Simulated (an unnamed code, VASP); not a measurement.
**Na: VASP beside the unnamed code**

INCAR

```
SYSTEM = Na
ALGO = Fast
EDIFF = 1E-6
EDIFFG = -0.01
ENCUT = 600
GGA = PS
IBRION = 2
ISIF = 3
ISMEAR = 0
LASPH = .True.
LCHARG = .False.
LREAL = .False.
LWAVE = .False.
NELM = 100
NSW = 80
PREC = Accurate
SIGMA = 0.1
```

KPOINTS

```
k-points
0
Gamma
  14 14 14
  0 0 0
```

File POSCAR:

```
Na
1.0
   -2.1307020148      2.1307020148      2.0067463459
    2.1307020148     -2.1307020148      2.0067463459
    2.1307020148      2.1307020148     -2.0067463459
Na
1
Direct
    0.0000000000      0.0000000000      0.0000000000
```

Input for the unnamed code:

```yaml
crystal:
  lattice:
    - [-2.1307020148, 2.1307020148, 2.0067463459]
    - [2.1307020148, -2.1307020148, 2.0067463459]
    - [2.1307020148, 2.1307020148, -2.0067463459]
  atoms:
    - { symbol: Na, position: [0.0, 0.0, 0.0] }
basis:
  ecutwfc: 420
kpoints:
  mp_grid: { grid: [14, 14, 14] }
hamiltonian:
  xc: pbesol
scf:
  occupations: { method: gaussian, width: 0.1 }
output:
  forces: true
  stress: true
  eigenvalues: true
relax:
  adjacent_minimum: "off"
  f_tol: 0.01
  max_steps: 60
  cell: { stress_tol: 0.1 }
```

Alike in both runs: task relaxation of cell and atoms; functional PBEsol; k mesh 14 × 14 × 14; occupations gaussian, width 0.1 eV; no spin polarisation.

```csv
,VASP,unnamed code
version,VASP 6.6.1,unnamed code
potentials or method,"VASP PAW PBE potentials, release 64 (Na_pv)","scalar-relativistic, plane waves, PAW"
plane-wave cutoff (eV),600,420
valence electrons in the cell,7,9
```

The unnamed code gave:

| Quantity | Value |
| --- | --- |
| gap on the k mesh at the Fermi level, each at its own relaxed structure (eV) | none |
| relaxed volume (Å³/atom) | 36.44 |
| relaxed length of the cell vector where the two differ most in proportion (Å) | 3.620 |

Question: Estimate VASP's values.

Answer: gap on the k mesh at the Fermi level, each at its own relaxed structure (eV): none; relaxed volume (Å³/atom): 36.46; relaxed length of the cell vector where the two differ most in proportion (Å): 3.621.

VASP's potentials were made for PBE, not for PBEsol. A gap of «none» marks a metal or a gap that the smearing closes. VASP's potentials hold 7 valence electrons a cell and the unnamed code's 9, so a difference there can come from the potentials and not from the codes.

Cost of the runs:

|  | VASP | unnamed code |
| --- | --- | --- |
| wall time | not given | 3.6 s |
| run on | 1 core | 1 thread |
| processor | Intel Xeon 6975P-C (Granite Rapids) | not recorded |
| launch command | `mpirun -np 1 vasp_std > vasp.out` | `dft run input.yaml --threads 1 --pin off --max-ram 1331MiB --backend cpu --events-out ev --progress --plain --runs-dir out` |

Each run was timed once on a shared host, so it is rough. The unnamed code's time covers its whole relaxation, of 2 steps. The unnamed code was a development build. These times show the scale of the cost.
